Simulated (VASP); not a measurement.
Runs of VASP 6.6.1 on Ge. Symmetry: Cmmm, No. 65, orthorhombic system. Conventional cell: a = 2.794 Å, b = 5.201 Å, c = 2.698 Å, α = 90.00°, β = 90.00°, γ = 90.00°. Ge (site symmetry mmm) has 8 Ge at 2.70 to 2.95 Å within 3.6 Å. 

```tsv
k mesh	gap on the mesh (eV)	pressure (GPa)
7 × 7 × 6	none	-5.4
4 × 4 × 3	none	(a)
6 × 6 × 5	none	-2.7
5 × 5 × 4	none	(b)
8 × 8 × 8	none	-4.5
```

Alike in all rows: task single point; level PBEsol; potentials or basis VASP PAW PBE potentials, release 64 (Ge_d); no spin polarisation; cell as given; cutoff (eV) 500; smearing fermi-dirac 0.1 eV.

Question: Estimate the missing entries.

Answer: (a) -5.6; (b) -1.2.

Caveats: some runs use coarse meshes; the PAW data sets were made with another functional, which shifts forces and pressure a little; the cell stands under tension (at least some runs).

A k mesh can miss the band edges, and the runs leave out spin-orbit coupling on Ge.

A gap of «none» marks levels without a gap at the run's occupations.

Run times: 5 timed runs behind this (PBEsol single point) took 4.3 to 15 s of wall time each (median 6.6 s), on one MPI rank of Intel Xeon 8259CL. Launch command: `mpirun -np 1 vasp_std > vasp.out`. The hosts were shared with other jobs.
